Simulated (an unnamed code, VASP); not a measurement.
**One calculation of Se, two programs**

```
Se
1.0
     2.84144    0.00000    0.00000
     0.00000    2.84144    0.00000
     0.00000    0.00000    2.84144
Se
1
Direct
  0.00000 0.00000 0.00000
```

Alike in both runs: task single point; functional LDA; k mesh 13 × 13 × 13; occupations fermi-dirac, width 0.1 eV; no spin polarisation.

|  | VASP | unnamed code |
| --- | --- | --- |
| version | VASP 6.6.1 | unnamed code |
| potentials or method | VASP PAW LDA potentials, release 64 (Se), cutoff 520 eV | plane waves (420 eV) with PAW, scalar-relativistic |
| valence electrons in the cell | 6 | 16 |

|  | VASP | unnamed code | unnamed code less VASP |
| --- | --- | --- | --- |
| pressure (GPa) | -5.4 | -5.6 | -0.13 |

LDA's correlation is that of Perdew and Zunger in VASP and of Perdew and Wang (1992) in the unnamed code. VASP's potentials hold 6 valence electrons a cell and the unnamed code's 16, so a difference there can come from the potentials and not from the codes.
